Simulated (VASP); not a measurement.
Write the native input for VASP 6.6.1 that does the following.

```
Task                   : single point
Functional             : PBE
Potentials or basis    : VASP PAW PBE potentials, release 64 (Pb_d, Te)
Cutoff                 : 500 eV
k mesh                 : 4 × 4 × 4
Occupations            : gaussian, width 0.01 eV
Spin                   : no spin polarisation
Dipole correction      : no
Further INCAR settings : ALGO = Normal; EDIFF = 1e-06; NBANDS = 17
```

The structure of TePb lies in POSCAR:

```
TePb
1.0
    0.0000000000      3.3331935858      3.2597424472
    3.3331935858      0.0000000000      3.2597424472
    3.3331935858      3.3331935858      0.0000000000
Pb Te
1 1
Direct
    0.0000000000      0.0000000000      0.0000000000
    0.5000000000      0.5000000000      0.5000000000
```

This cell differs from its parent crystal: epitaxial xy strain +2.0%.

The input as run:

INCAR

```
SYSTEM = TePb
PREC     = Accurate       ! precision mode
ENCUT    = 500            ! plane-wave cutoff, eV
EDIFF    = 1E-6           ! SCF threshold, eV
ISMEAR   = 0              ! smearing method
SIGMA    = 0.01           ! smearing width, eV
LREAL    = .FALSE.        ! projectors in reciprocal space
LASPH    = .TRUE.         ! aspherical terms in the spheres
NELM     = 120            ! most SCF steps
ALGO     = Normal         ! electronic algorithm
ISIF     = 2              ! what is computed and relaxed
LWAVE    = .FALSE.        ! write WAVECAR
LCHARG   = .FALSE.        ! write CHGCAR
GGA      = PE             ! functional
NBANDS   = 17             ! bands
GGA_COMPAT= .FALSE.
```

KPOINTS

```
Automatic mesh
0
G
  4 4 4
  0 0 0
```

Potentials or basis: VASP PAW PBE potentials, release 64 (Pb_d, Te).

Command:

```bash
$ cat potpaw_PBE.64/Pb_d/POTCAR potpaw_PBE.64/Te/POTCAR > POTCAR
$ mpirun -np 1 vasp_std > vasp.out
```

Results of the run:

```json
{"Pressure": "-0.8 GPa", "Band gap on the k mesh": "0.85 eV"}
```

Caveat: the cell differs from its parent crystal (epitaxial xy strain +2.0%); the structure was generated, so it needn't be the stable form of TePb; spin-orbit coupling is left out, which moves the levels of the heavy elements.

It took 21 s on 1 thread of Intel Xeon 8259CL, with other jobs on the host, peak memory 0.2 GiB.
